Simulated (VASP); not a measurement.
Set up this calculation in VASP 6.6.1, as the native input.

```yaml
Task: electric field gradients
Functional: LDA
Potentials_or_basis: VASP PAW LDA potentials, release 64 (Li_sv, Zn)
Cutoff: 520 eV
k_mesh: 9 × 9 × 9
Occupations: fermi-dirac, width 0.08 eV
Spin: no spin polarisation
Dipole_correction: no
Further_INCAR_settings: ALGO = Normal; EDIFF = 1e-08; NBANDS = 23
```

The structure of LiZn lies in POSCAR:

```
LiZn
1.0
    0.0000000000      3.1110000000      3.1732200000
    3.1110000000      0.0000000000      3.1732200000
    3.1110000000      3.1110000000      0.0000000000
Li Zn
2 2
Direct
    0.5000000000      0.5000000000      0.5000000000
    0.7500000000      0.7500000000      0.7500000000
    0.0000000000      0.0000000000      0.0000000000
    0.2500000000      0.2500000000      0.2500000000
```

This cell differs from its parent crystal: zz strain of +2 %.

These files were run (other wordings do the same):

INCAR

```
  ALGO = Normal
  EDIFF = 1E-8
  ENCUT = 520
  GGA = CA
  ISIF = 2
  ISMEAR = -1
  LASPH = True
  LCHARG = False
  LEFG = True
  LREAL = False
  LWAVE = False
  NBANDS = 23
  NELM = 100
  PREC = Accurate
  SIGMA = 0.08
```

KPOINTS

```
k-points
0
Gamma
  9 9 9
```

Potentials or basis: VASP PAW LDA potentials, release 64 (Li_sv, Zn).

The run is started by

```bash
$ cat potpaw_LDA.64/Li_sv/POTCAR potpaw_LDA.64/Zn/POTCAR > POTCAR
$ mpirun -np 1 vasp_std > vasp.out
```

It gave:

```yaml
Band_gap_on_the_k_mesh: zero (bands 15 and 16 overlap by 4.41 eV)
Largest_electric_field_gradient_by_atom: Li +0.05; Zn -0.24 V/Å²
```

Caveat: the cell differs from its parent crystal (zz strain of +2 %); without QUAD_EFG the Cq values of the log hold for a quadrupole moment of 1 mb, not for the nuclei.

Run time: 2.2 min on 1 thread of Intel Xeon 8481C, on a shared host, peak memory 0.23 GiB.
